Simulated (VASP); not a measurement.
# MnNb (P6_3/mmc) in VASP: relaxation of cell and atoms with PBE

Aim: the relaxation of cell and atoms of MnNb with PBE.

Program: VASP 6.6.1. These are calculated values, not measurements. Logs are shortened: lines on timing, memory, paths and dates and some standing lists are left out, and cuts for length are marked.

### Step 1. The cell of the first run

The structure is hexagonal, space group P6_3/mmc (No. 194). Conventional cell: a = 4.013 Å, b = 4.013 Å, c = 4.555 Å, α = 90.00°, β = 90.00°, γ = 120.00°. Mn (site symmetry -3m) has 2 Mn at 2.28 Å and 6 Nb at 2.58 Å within 3.0 Å. Nb (site symmetry -6m2) has 6 Mn at 2.58 Å and 6 Nb at 3.25 Å within 3.4 Å.

### Step 2. Relaxation of cell and atoms, PBE

INCAR

```
SYSTEM = MnNb
PREC = Accurate
ENCUT = 500
EDIFF = 1E-7
ISMEAR = 0
SIGMA = 0.1
LREAL = .FALSE.
LASPH = .TRUE.
NELM = 120
ALGO = Normal
ISIF = 3
LWAVE = .FALSE.
LCHARG = .FALSE.
GGA = PE
IBRION = 2
NSW = 100
EDIFFG = -0.01
GGA_COMPAT = .FALSE.
NELMIN = 4
```

KPOINTS

```
regular mesh
0
G
  12 12 10
  0 0 0
```

POSCAR

```
MnNb
1.0
    4.0131065309      0.0000000000      0.0000000000
   -2.0065532655      3.4754522039      0.0000000000
    0.0000000000      0.0000000000      4.5550778843
Mn Nb
2 2
Direct
    0.0000000000      0.0000000000      0.0000000000
    0.0000000000      0.0000000000      0.5000000000
    0.3333333333      0.6666666667      0.2500000000
    0.6666666667      0.3333333333      0.7500000000
```

Potentials or basis: VASP PAW PBE potentials, release 64 (Mn_pv, Nb_sv).

Started as:

```console
cat potpaw_PBE.64/Mn_pv/POTCAR potpaw_PBE.64/Nb_sv/POTCAR > POTCAR
mpirun -np 1 vasp_std > vasp.out
```

OUTCAR:

```text
SYSTEM = MnNb
   PREC = Accurate
   ENCUT = 500
   EDIFF = 1E-7
   ISMEAR = 0
   LREAL = .FALSE.
   LASPH = .TRUE.
   NELM = 120
   ISIF = 3
   GGA = PE
   IBRION = 2
   NSW = 100
   EDIFFG = -0.01
   NELMIN = 4

 ion  position               nearest neighbor table
   1  0.000  0.000  0.000-   2 2.28   2 2.28   4 2.58   3 2.58   4 2.58   3 2.58   4 2.58   3 2.58

   2  0.000  0.000  0.500-   1 2.28   1 2.28   4 2.58   3 2.58   4 2.58   3 2.58   4 2.58   3 2.58

   3  0.333  0.667  0.250-   1 2.58   2 2.58   1 2.58   2 2.58   1 2.58   2 2.58
   4  0.667  0.333  0.750-   1 2.58   2 2.58   1 2.58   2 2.58   1 2.58   2 2.58

  LATTYP: Found a hexagonal cell.
 ALAT       =     4.0131065309
 C/A-ratio  =     1.1350503280

  Lattice vectors:

 A1 = (   4.0131065309,   0.0000000000,   0.0000000000)
 A2 = (  -2.0065532655,   3.4754522039,   0.0000000000)
 A3 = (   0.0000000000,   0.0000000000,   4.5550778843)

Analysis of symmetry for initial positions (statically):
=====================================================================
 Subroutine PRICEL returns:
 Original cell was already a primitive cell.

 Routine SETGRP: Setting up the symmetry group for a
 hexagonal supercell.

 Subroutine GETGRP returns: Found 24 space group operations
 (whereof 12 operations were pure point group operations)
 out of a pool of 24 trial point group operations.

The static configuration has the point symmetry D_3d.
 The point group associated with its full space group is D_6h.

Analysis of symmetry for dynamics (positions and initial velocities):
=====================================================================
 Subroutine PRICEL returns:
 Original cell was already a primitive cell.

 Routine SETGRP: Setting up the symmetry group for a
 hexagonal supercell.

 Subroutine GETGRP returns: Found 24 space group operations
 (whereof 12 operations were pure point group operations)
 out of a pool of 24 trial point group operations.

The dynamic configuration has the point symmetry D_3d.
 The point group associated with its full space group is D_6h.

 Subroutine INISYM returns: Found 24 space group operations
 (whereof 12 operations are pure point group operations),
 and found     1 'primitive' translations

----------------------------------------------------------------------------------------

                                     Primitive cell

  volume of cell :      63.5313

  direct lattice vectors                    reciprocal lattice vectors
     4.013106531  0.000000000  0.000000000     0.249183517  0.143866171  0.000000000
    -2.006553266  3.475452204  0.000000000     0.000000000  0.287732341  0.000000000
     0.000000000  0.000000000  4.555077884     0.000000000  0.000000000  0.219535214

  length of vectors
     4.013106531  4.013106531  4.555077884     0.287732341  0.287732341  0.219535214

  position of ions in fractional coordinates (direct lattice)
     0.000000000  0.000000000  0.000000000
     0.000000000  0.000000000  0.500000000
     0.333333333  0.666666667  0.250000000
     0.666666667  0.333333333  0.750000000

  ion indices of the primitive-cell ions
   primitive index   ion index
                 1           1
                 2           2
                 3           3
                 4           4

----------------------------------------------------------------------------------------

 KPOINTS: regular mesh

Automatic generation of k-mesh.
 Grid dimensions read from file:
 generate k-points for:   12   12   10

 Generating k-lattice:

  Cartesian coordinates                     Fractional coordinates (reciprocal lattice)
     0.020765293  0.011988848  0.000000000     0.083333333 -0.000000000  0.000000000
     0.000000000  0.023977695  0.000000000     0.000000000  0.083333333  0.000000000
     0.000000000  0.000000000  0.021953521     0.000000000  0.000000000  0.100000000

  Length of vectors
     0.023977695  0.023977695  0.021953521

  Shift w.r.t. Gamma in fractional coordinates (k-lattice)
     0.000000000  0.000000000  0.000000000

 Subroutine IBZKPT returns following result:
 ===========================================

 Found    114 irreducible k-points:

 Following reciprocal coordinates:
            Coordinates               Weight
  0.000000  0.000000  0.000000      1.000000
  0.083333 -0.000000  0.000000      6.000000
  0.166667 -0.000000  0.000000      6.000000
  0.250000 -0.000000  0.000000      6.000000
  0.333333 -0.000000  0.000000      6.000000
  0.416667  0.000000  0.000000      6.000000
[... 16 lines left out ...]
  0.250000 -0.000000  0.100000     12.000000
  0.333333 -0.000000  0.100000     12.000000
 [... further k-points ...]
   k-points           NKPTS =    114   k-points in BZ     NKDIM =    114   number of bands    NBANDS=     31
   number of dos      NEDOS =    301   number of ions     NIONS =      4
   total plane-waves  NPLWV =  32400
   dimension x,y,z NGX =    30 NGY =   30 NGZ =   36
   dimension x,y,z NGXF=    60 NGYF=   60 NGZF=   72
   ions per type =               2   2
   NGX,Y,Z   is equivalent  to a cutoff of  12.43, 12.43, 13.14 a.u.
   NGXF,Y,Z  is equivalent  to a cutoff of  24.86, 24.86, 26.28 a.u.
 SYSTEM =  MnNb
   PREC   = accura    normal or accurate (medium, high low for compatibility)
   ISTART =      0    job   : 0-new  1-cont  2-samecut
   ICHARG =      2    charge: 1-file 2-atom 10-const
   ISPIN  =      1    spin polarized calculation?
   LNONCOLLINEAR =      F non collinear calculations
   LSORBIT =      F    spin-orbit coupling
   LASPH  =      T    aspherical Exc in radial PAW
   ENCUT  =  500.0 eV  36.75 Ry    6.06 a.u.   7.32  7.32  8.30*2*pi/ulx,y,z
   NELM   =    120;   NELMIN=  4; NELMDL= -5     # of ELM steps
   EDIFF  = 0.1E-06   stopping-criterion for ELM
   LREAL  =      F    real-space projection
   EDIFFG = -.1E-01   stopping-criterion for IOM
   NSW    =    100    number of steps for IOM
   IBRION =      2    ionic relax: 0-MD 1-quasi-New 2-CG
   NFREE  =      1    steps in history (QN), initial steepest desc. (CG)
   ISIF   =      3    stress and relaxation
   ISYM   =      2    0-nonsym 1-usesym 2-fastsym
   POTIM  = 0.5000    time-step for ionic-motion
   TEBEG  =    0.0;   TEEND  =   0.0 temperature during run
   PSTRESS=    0.0 pullay stress
   NELECT =      52.0000    total number of electrons
   NUPDOWN=      -1.0000    fix difference up-down
   EMIN   =  10.00;   EMAX   =-10.00  energy-range for DOS
   EFERMI =   0.00;   METHOD = LEGACY
   ISMEAR =     0;   SIGMA  =   0.10  broadening in eV -4-tet -1-fermi 0-gaus
   EFERMI_NEDOS =   21; number of points for ismear=-14 and -15
   IALGO  =     38    algorithm
   IMIX   =      4    mixing-type and parameters
     AMIX     =   0.40;   BMIX     =  1.00
     AMIX_MAG =   1.60;   BMIX_MAG =  1.00
  volume/ion in A,a.u.               =      15.88       107.18
  Fermi-wavevector in a.u.,A,eV,Ry     =   1.531370  2.893869 31.906923  2.345093
  Thomas-Fermi vector in A             =   2.638724
   LORBIT       =      0    0 simple, 1 ext, 2 COOP (PROOUT), +10 PAW based schemes
   GGA     = PE    functional components
   LHFCALC =     F    Hartree Fock is set to
   AEXX    =    0.0000 exact exchange contribution
   IVDW    =     0    specifies the selected vdW correction
   LEPSILON=     F    determine dielectric tensor
   LRPA    =     F    only Hartree local field effects (RPA)
 conjugate gradient relaxation of ions
 non-spin polarized calculation
 Gauss-broadening in eV      SIGMA  =   0.10
  energy-cutoff  :      500.00
  volume of cell :       63.53
 maximum number of plane-waves:      1643
 NGX is ok and might be reduce to    30
   NGX = 15   NGY = 15   NGZ = 17

--------------------------------------- Ionic step        1  -------------------------------------------

 number of electron      52.0000014 magnetization

 Free energy of the ion-electron system (eV)
  ---------------------------------------------------
  ext. energy  EPLUGINS =         0.00000000
  ---------------------------------------------------
  free energy    TOTEN  =       -37.09549339 eV

  energy without entropy =      -37.07965559  energy(sigma->0) =      -37.08757449

------------------------ aborting loop because EDIFF is reached ----------------------------------------

  FORCE on cell =-STRESS in cart. coord.  units (eV):
  Direction    XX          YY          ZZ          XY          YZ          ZX
  --------------------------------------------------------------------------------------
  -------------------------------------------------------------------------------------
  Total       -0.3607498     -0.3607498      0.3514944      0.0000000      0.0000000      0.0000000
  in kB       -9.0976417     -9.0976417      8.8642334      0.0000000      0.0000000      0.0000000
  external PRESSURE =      -3.1103500 kB  Pullay stress =       0.0000000 kB
[... 137 lines left out ...]
  energy  without entropy=      -37.0815206416  energy(sigma->0) =      -37.08984406

--------------------------------------- Ionic step        5  -------------------------------------------

 number of electron      51.9999986 magnetization

 Free energy of the ion-electron system (eV)
  ---------------------------------------------------
  ext. energy  EPLUGINS =         0.00000000
  ---------------------------------------------------
  free energy    TOTEN  =       -37.09900699 eV

  energy without entropy =      -37.08271780  energy(sigma->0) =      -37.09086239

 E-fermi :   9.7344     XC(G=0): -12.4150

 val. band max:        9.7277247544   @ k =   0.2500   0.0833   0.2000
 cond. band min:       9.7353556119   @ k =   0.4167   0.1667   0.3000
 fundamental gap:      0.0076308574
 Fermi energy:         9.7343537850

 k-point     1 :       0.0000    0.0000    0.0000
  band No.  band energies     occupation
      1     -45.0068      2.00000
      2     -44.9446      2.00000
      3     -38.3438      2.00000
      4     -37.8571      2.00000
      5     -37.8571      2.00000
      6     -37.7573      2.00000
[... 805 lines left out ...]
     30      11.0698      0.00000
     31      11.5633      0.00000

 [... further k-points ...]
[... 5 lines left out ...]
  --------------------------------------------------------------------------------------
  -------------------------------------------------------------------------------------
  Total        0.0192978      0.0192978      0.0223968     -0.0000000      0.0000000      0.0000000
  in kB        0.4879399      0.4879399      0.5662987     -0.0000000      0.0000000      0.0000000
  external PRESSURE =       0.5140595 kB  Pullay stress =       0.0000000 kB
[... 19 lines left out ...]
  FREE ENERGIE OF THE ION-ELECTRON SYSTEM (eV)
  ---------------------------------------------------
  free  energy   TOTEN  =       -37.0990069894 eV

  energy  without entropy=      -37.0827177975  energy(sigma->0) =      -37.09086239

 reached required accuracy - stopping structural energy minimisation
```

Run time: 22 min. Hardware: 1 thread of Oxide Virtual Turin-like, shared host; peak memory 0.28 GiB.

Results:

| Quantity | Value |
| --- | --- |
| Free energy | -37.0990 eV |
| Relaxed volume | 15.84 Å³/atom |
| Relaxed cell | a = 3.990 Å, b = 3.990 Å, c = 4.596 Å, α = 90.00°, β = 90.00°, γ = 120.00° |
| Space group after relaxing (to 0.1 Å) | P6_3/mmc (No. 194) |
| Energy gained by relaxing | 0.9 meV/atom |
| Ionic steps | 5 |
| Pressure after relaxing | 0.1 GPa |
| Band gap on the k mesh | zero (bands 26 and 27 overlap by 1.34 eV) |

Step by step:
| step | energy change (eV) | largest force (eV/Å) | pressure (GPa) | volume (Å³) |
| --- | --- | --- | --- | --- |
| 1 | 0.0000 | 0.0000 | -0.31 | 63.53 |
| 2 | -0.0028 | 0.0000 | 0.43 | 63.25 |
| 3 | -0.0029 | 0.0000 | 0.66 | 63.16 |
| 4 | -0.0027 | 0.0000 | -0.73 | 63.61 |
| 5 | -0.0035 | 0.0000 | 0.05 | 63.37 |

Final structure:
```
CELL_PARAMETERS angstrom
3.99011 0.00000 0.00000
-1.99506 3.45554 0.00000
0.00000 0.00000 4.59569
ATOMIC_POSITIONS crystal
Mn 0.00000 0.00000 0.00000
Mn 0.00000 0.00000 0.50000
Nb 0.33333 0.66667 0.25000
Nb 0.66667 0.33333 0.75000
```

Levels at points of the mesh, in eV from the Fermi level:
```csv
k point,band 22,band 23,band 24,band 25,band 26,band 27,band 28,band 29,band 30,band 31
"(0.00, 0.00, 0.00)",-0.99,-0.99,-0.98,-0.98,-0.58,1.12,1.12,1.92,1.92,2.44
"(0.50, 0.00, 0.00)",-1.26,-1.23,-0.76,-0.16,0.54,0.66,0.87,1.04,1.13,1.68
"(0.00, 0.00, 0.50)",-1.66,-1.66,-1.66,-1.53,-1.53,1.60,1.60,1.60,1.60,1.77
"(0.50, 0.00, 0.50)",-1.52,-1.07,-1.07,-0.95,-0.95,0.44,0.44,0.79,0.79,2.17
```

Caveat: the run has no spin polarisation. Spin polarisation is off, so any magnetic state and its effect on volume and gap are missing.
